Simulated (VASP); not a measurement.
# MgO (P6_3mc) in VASP: a series of runs, part 2 of 2

VASP 6.6.1.

**4. Relaxation of cell and atoms, PBEsol**

This run uses another cell than the first one, of 12.18 Å³/atom.

The input, INCAR:

```
PREC = Accurate
ENCUT = 600
EDIFF = 1E-6
ISMEAR = -1
SIGMA = 0.02
LREAL = F
LASPH = T
NELM = 100
ALGO = Normal
ISIF = 3
LWAVE = F
LCHARG = F
GGA = PS
IBRION = 2
NSW = 80
EDIFFG = -0.005
```

The input, KPOINTS:

```
Automatic mesh
0
Gamma
  12 12 4
```

The input, POSCAR:

```
MgO
1.0
    3.3138559196      0.0000000000      0.0000000000
   -1.6569279599      2.8698834109      0.0000000000
    0.0000000000      0.0000000000      5.1241531402
Mg O
2 2
Direct
    0.3333333333      0.6666666667     -0.0083264846
    0.6666666667      0.3333333333      0.4916735154
    0.3333333333      0.6666666667      0.3833264846
    0.6666666667      0.3333333333      0.8833264846
```

Potentials or basis: VASP PAW PBE potentials, release 64 (Mg, O).

Started as:

```bash
> cat potpaw_PBE.64/Mg/POTCAR potpaw_PBE.64/O/POTCAR > POTCAR
> mpirun -np 1 vasp_std > vasp.out
```

OUTCAR:

```text
PREC = Accurate
   ENCUT = 600
   EDIFF = 1E-6
   ISMEAR = -1
   LREAL = F
   LASPH = T
   NELM = 100
   ISIF = 3
   GGA = PS
   IBRION = 2
   NSW = 80
   EDIFFG = -0.005

 ion  position               nearest neighbor table
   1  0.333  0.667  0.992-   4 1.99   4 1.99   4 1.99   3 2.01   2 3.20   2 3.20   2 3.20   2 3.20
                             2 3.20   2 3.20
   2  0.667  0.333  0.492-   3 1.99   3 1.99   3 1.99   4 2.01   1 3.20   1 3.20   1 3.20   1 3.20
                             1 3.20   1 3.20
   3  0.333  0.667  0.383-   2 1.99   2 1.99   2 1.99   1 2.01
   4  0.667  0.333  0.883-   1 1.99   1 1.99   1 1.99   2 2.01

  LATTYP: Found a hexagonal cell.
 ALAT       =     3.3138559196
 C/A-ratio  =     1.5462812097

  Lattice vectors:

 A1 = (   3.3138559196,   0.0000000000,   0.0000000000)
 A2 = (  -1.6569279599,   2.8698834109,   0.0000000000)
 A3 = (   0.0000000000,   0.0000000000,   5.1241531402)

Analysis of symmetry for initial positions (statically):
=====================================================================
 Subroutine PRICEL returns:
 Original cell was already a primitive cell.

 Routine SETGRP: Setting up the symmetry group for a
 hexagonal supercell.

 Subroutine GETGRP returns: Found 12 space group operations
 (whereof  6 operations were pure point group operations)
 out of a pool of 24 trial point group operations.

The static configuration has the point symmetry C_3v.
 The point group associated with its full space group is C_6v.

Analysis of symmetry for dynamics (positions and initial velocities):
=====================================================================
 Subroutine PRICEL returns:
 Original cell was already a primitive cell.

 Routine SETGRP: Setting up the symmetry group for a
 hexagonal supercell.

 Subroutine GETGRP returns: Found 12 space group operations
 (whereof  6 operations were pure point group operations)
 out of a pool of 24 trial point group operations.

The dynamic configuration has the point symmetry C_3v.
 The point group associated with its full space group is C_6v.

 Subroutine INISYM returns: Found 12 space group operations
 (whereof  6 operations are pure point group operations),
 and found     1 'primitive' translations

----------------------------------------------------------------------------------------

                                     Primitive cell

  volume of cell :      48.7326

  direct lattice vectors                    reciprocal lattice vectors
     3.313855920  0.000000000  0.000000000     0.301763270  0.174223105  0.000000000
    -1.656927960  2.869883411  0.000000000     0.000000000  0.348446211  0.000000000
     0.000000000  0.000000000  5.124153140     0.000000000  0.000000000  0.195154199

  length of vectors
     3.313855920  3.313855920  5.124153140     0.348446211  0.348446211  0.195154199

  position of ions in fractional coordinates (direct lattice)
     0.333333333  0.666666667  0.991673515
     0.666666667  0.333333333  0.491673515
     0.333333333  0.666666667  0.383326485
     0.666666667  0.333333333  0.883326485

  ion indices of the primitive-cell ions
   primitive index   ion index
                 1           1
                 2           2
                 3           3
                 4           4
[... 77 lines left out ...]
   NFREE  =      1    steps in history (QN), initial steepest desc. (CG)
   ISIF   =      3    stress and relaxation
   ISYM   =      2    0-nonsym 1-usesym 2-fastsym
   POTIM  = 0.5000    time-step for ionic-motion
   TEBEG  =    0.0;   TEEND  =   0.0 temperature during run
   PSTRESS=    0.0 pullay stress
   NELECT =      16.0000    total number of electrons
   NUPDOWN=      -1.0000    fix difference up-down
   EMIN   =  10.00;   EMAX   =-10.00  energy-range for DOS
   EFERMI =   0.00;   METHOD = LEGACY
   ISMEAR =    -1;   SIGMA  =   0.02  broadening in eV -4-tet -1-fermi 0-gaus
   EFERMI_NEDOS =   21; number of points for ismear=-14 and -15
   IALGO  =     38    algorithm
   IMIX   =      4    mixing-type and parameters
     AMIX     =   0.40;   BMIX     =  1.00
     AMIX_MAG =   1.60;   BMIX_MAG =  1.00
  volume/ion in A,a.u.               =      12.18        82.22
  Fermi-wavevector in a.u.,A,eV,Ry     =   1.129384  2.134226 17.354332  1.275507
  Thomas-Fermi vector in A             =   2.266077
   LORBIT       =      0    0 simple, 1 ext, 2 COOP (PROOUT), +10 PAW based schemes
   GGA     = PS    functional components
   LHFCALC =     F    Hartree Fock is set to
   AEXX    =    0.0000 exact exchange contribution
   IVDW    =     0    specifies the selected vdW correction
   LEPSILON=     F    determine dielectric tensor
   LRPA    =     F    only Hartree local field effects (RPA)
 conjugate gradient relaxation of ions
 non-spin polarized calculation
  energy-cutoff  :      600.00
  volume of cell :       48.73
 maximum number of plane-waves:      1655
 NGX is ok and might be reduce to    28

--------------------------------------- Ionic step        1  -------------------------------------------

 number of electron      15.9999997 magnetization

 Free energy of the ion-electron system (eV)
  ---------------------------------------------------
  ext. energy  EPLUGINS =         0.00000000
  ---------------------------------------------------
  free energy    TOTEN  =       -24.54306132 eV

  energy without entropy =      -24.54306132  energy(sigma->0) =      -24.54306132

------------------------ aborting loop because EDIFF is reached ----------------------------------------

  FORCE on cell =-STRESS in cart. coord.  units (eV):
  Direction    XX          YY          ZZ          XY          YZ          ZX
  --------------------------------------------------------------------------------------
  -------------------------------------------------------------------------------------
  Total       -0.9956755     -0.9956755     -1.0411534      0.0000000     -0.0000000      0.0000000
  in kB      -32.7347048    -32.7347048    -34.2298755      0.0000000     -0.0000000      0.0000000
  external PRESSURE =     -33.2330950 kB  Pullay stress =       0.0000000 kB
[... 95 lines left out ...]
  FREE ENERGIE OF THE ION-ELECTRON SYSTEM (eV)
  ---------------------------------------------------
  free  energy   TOTEN  =       -24.5572530323 eV

  energy  without entropy=      -24.5572530323  energy(sigma->0) =      -24.55725303

[... ionic steps 4 to 7 ...]

--------------------------------------- Ionic step        8  -------------------------------------------

 number of electron      15.9999995 magnetization

------------------------ aborting loop because EDIFF is reached ----------------------------------------
[... 71 lines left out ...]
--------------------------------------- Ionic step       10  -------------------------------------------

 number of electron      15.9999994 magnetization

 Free energy of the ion-electron system (eV)
  ---------------------------------------------------
  ext. energy  EPLUGINS =         0.00000000
  ---------------------------------------------------
  free energy    TOTEN  =       -24.55859213 eV

  energy without entropy =      -24.55859213  energy(sigma->0) =      -24.55859213

 E-fermi :   1.4012     XC(G=0):  -9.9747

 val. band max:        0.9952092492   @ k =   0.0000   0.0000   0.0000
 cond. band min:       4.3663830313   @ k =   0.0000   0.0000   0.0000
 fundamental gap:      3.3711737822
 Fermi energy:         1.4012499764

 k-point     1 :       0.0000    0.0000    0.0000
  band No.  band energies     occupation
      1     -15.1701      2.00000
      2     -14.3525      2.00000
      3      -2.3196      2.00000
      4       0.2501      2.00000
      5       0.2501      2.00000
      6       0.5820      2.00000
      7       0.5820      2.00000
      8       0.9952      2.00000
      9       4.3664      0.00000
     10       9.4090      0.00000
     11      11.1902      0.00000
     12      15.0260      0.00000
[... 331 lines left out ...]
 k-point    24 :       0.3333    0.0000    0.2500
  band No.  band energies     occupation
      1     -14.6487      2.00000
      2     -14.3147      2.00000
      3      -1.9038      2.00000
      4      -1.4562      2.00000
      5      -0.5011      2.00000
      6      -0.0800      2.00000
      7       0.4209      2.00000
      8       0.5760      2.00000
      9       7.5281      0.00000
     10       9.0040      0.00000
     11      11.2086      0.00000
     12      12.2341      0.00000

 [... further k-points ...]

------------------------ aborting loop because EDIFF is reached ----------------------------------------

  FORCE on cell =-STRESS in cart. coord.  units (eV):
  Direction    XX          YY          ZZ          XY          YZ          ZX
  --------------------------------------------------------------------------------------
  -------------------------------------------------------------------------------------
  Total       -0.0168553     -0.0168553     -0.0042224      0.0000000      0.0000000      0.0000000
  in kB       -0.5714778     -0.5714778     -0.1431591      0.0000000      0.0000000      0.0000000
  external PRESSURE =      -0.4287049 kB  Pullay stress =       0.0000000 kB
[... 19 lines left out ...]
  FREE ENERGIE OF THE ION-ELECTRON SYSTEM (eV)
  ---------------------------------------------------
  free  energy   TOTEN  =       -24.5585921283 eV

  energy  without entropy=      -24.5585921283  energy(sigma->0) =      -24.55859213

 reached required accuracy - stopping structural energy minimisation
```

OSZICAR:

```text
N       E                     dE             d eps       ncg     rms          rms(c)
DAV:   1     0.808556395517E+02    0.80856E+02   -0.83088E+03  1368   0.131E+03
DAV:   2    -0.226861831987E+02   -0.10354E+03   -0.95386E+02  1936   0.248E+02
DAV:   3    -0.283627434070E+02   -0.56766E+01   -0.56516E+01  1708   0.643E+01
[... 65 lines left out ...]
       N       E                     dE             d eps       ncg     rms          rms(c)
DAV:   1    -0.245585868774E+02   -0.28488E-05   -0.72392E-03  1368   0.847E-01    0.158E-02
DAV:   2    -0.245585942850E+02   -0.74076E-05   -0.11222E-04  1420   0.110E-01    0.857E-03
DAV:   3    -0.245585925038E+02    0.17812E-05   -0.14009E-06  1096   0.144E-02    0.374E-03
DAV:   4    -0.245585921283E+02    0.37553E-06   -0.11663E-06   684   0.117E-02
  10 F= -.24558592E+02 E0= -.24558592E+02  d E =-.346519E-03
```

Run time: 2.4 min. Hardware: 1 thread of Intel Xeon Platinum 8375C at 2.90GHz (Ice Lake), shared host; peak memory 0.21 GiB.

Results:

| Quantity | Value |
| --- | --- |
| Free energy | -24.5586 eV |
| Relaxed volume | 11.81 Å³/atom |
| Relaxed cell | a = 3.301 Å, b = 3.301 Å, c = 5.007 Å, α = 90.00°, β = 90.00°, γ = 120.00° |
| Space group after relaxing (to 0.1 Å) | P6_3mc (No. 186) |
| Energy gained by relaxing | 3.9 meV/atom |
| Ionic steps | 10 |
| Pressure after relaxing | 0.0 GPa |
| Band gap on the k mesh | 3.37 eV |

The path:
```csv
step,energy change (eV),largest force (eV/Å),pressure (GPa),volume (Å³)
1,0.0000,0.0000,-3.32,48.73
2,-0.0129,0.0285,1.07,46.97
3,-0.0142,0.0213,-0.01,47.38
4,-0.0142,0.0217,0.07,47.35
5,-0.0144,0.0238,0.05,47.34
6,-0.0149,0.0309,0.06,47.32
7,-0.0152,0.0483,0.05,47.26
8,-0.0153,0.0357,0.02,47.26
9,-0.0155,0.0076,-0.03,47.26
10,-0.0155,0.0007,-0.04,47.25
```

Final structure:
```
Mg O
1.0
     3.30106    0.00000    0.00000
    -1.65053    2.85881    0.00000
     0.00000    0.00000    5.00735
Mg O
2 2
Direct
  0.33333 0.66667 0.98863
  0.66667 0.33333 0.48863
  0.33333 0.66667 0.38637
  0.66667 0.33333 0.88637
```

Caveat: the structure was generated, so it needn't be the stable form of MgO; the PAW data sets were made with another functional, which shifts forces and pressure a little. A k mesh can miss the band edges.

**5. Summary**

```csv
task,level,cell,k mesh,cutoff (eV),smearing,gap on the mesh (eV),pressure (GPa)
single point,r2SCAN,"a = 3.288, b = 3.288, c = 5.034 Å, angles 90.0, 90.0, 120.0°, 4 atoms, atomic positions A",12 × 12 × 4,520,fermi-dirac 0.02 eV,4.21,-0.5
single point,r2SCAN,"a = 3.288, b = 3.288, c = 5.034 Å, angles 90.0, 90.0, 120.0°, 4 atoms, atomic positions A",12 × 12 × 6,520,gaussian 0.01 eV,4.21,-0.5
relaxation of cell and atoms,PBEsol,"relaxed from a = 3.314, b = 3.314, c = 5.124 Å, angles 90.0, 90.0, 120.0°, 4 atoms, atomic positions B",12 × 12 × 4,600,fermi-dirac 0.02 eV,3.37,0.0
```

Alike in all rows: potentials or basis VASP PAW PBE potentials, release 64 (Mg, O); no spin polarisation.

Caveats: the structure was generated, so it needn't be the stable form of MgO; the PAW data sets were made with another functional, which shifts forces and pressure a little.

Total energies depend on the potentials used, so only differences within one code and one set of settings carry meaning.
